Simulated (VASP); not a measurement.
Set up this calculation in VASP 6.6.1, as the native input.

* Task: relaxation of cell and atoms
* Functional: PBEsol
* Potentials or basis: VASP PAW PBE potentials, release 64 (Nb_sv)
* Cutoff: 600 eV
* k mesh: 18 × 18 × 8
* Occupations: gaussian, width 0.1 eV
* Spin: no spin polarisation
* Dipole correction: no
* Further INCAR settings: ALGO = Fast; EDIFF = 1e-06; IBRION = 2; EDIFFG = -0.005; NSW = 100; ISIF = 3

The structure of Nb lies in POSCAR:

```
Nb
1.0
    2.8160006945      0.0000000000      0.0000000000
   -1.4080003472      2.4387281385      0.0000000000
    0.0000000000      0.0000000000      5.2457630571
Nb
2
Direct
    0.3333333333      0.6666666667      0.2500000000
    0.6666666667      0.3333333333      0.7500000000
```

This isn't the form of Nb at room conditions, which is bcc.

The input as run:

INCAR

```
SYSTEM = Nb
  PREC = Accurate
  ENCUT = 600
  EDIFF = 1E-6
  ISMEAR = 0
  SIGMA = 0.1
  LREAL = .FALSE.
  LASPH = .TRUE.
  NELM = 60
  ALGO = Fast
  ISIF = 3
  LWAVE = .FALSE.
  LCHARG = .FALSE.
  GGA = PS
  IBRION = 2
  NSW = 100
  EDIFFG = -0.005
```

KPOINTS

```
regular mesh
0
G
  18 18 8
  0 0 0
```

Potentials or basis: VASP PAW PBE potentials, release 64 (Nb_sv).

Launch:

```console
$ cat potpaw_PBE.64/Nb_sv/POTCAR > POTCAR
$ mpirun -np 1 vasp_std > vasp.out
```

It gave:

The relaxed volume is 18.00 Å³/atom, the relaxed cell is a = 2.832 Å, b = 2.832 Å, c = 5.186 Å, α = 90.00°, β = 90.00°, γ = 120.00° and the space group after relaxing (to 0.1 Å) is P6_3/mmc (No. 194). The energy gained by relaxing is 2.1 meV/atom. The ionic steps are 6 and the pressure after relaxing is 0.0 GPa. The band gap on the k mesh is zero (bands 13 and 14 overlap by 3.07 eV).

Caveat: the PAW data sets were made with another functional, which shifts forces and pressure a little.

Wall time 5.6 min on 1 thread of Intel(R) Xeon(R) 6975P-C (Granite Rapids), with other jobs on the host, peak memory 0.26 GiB.
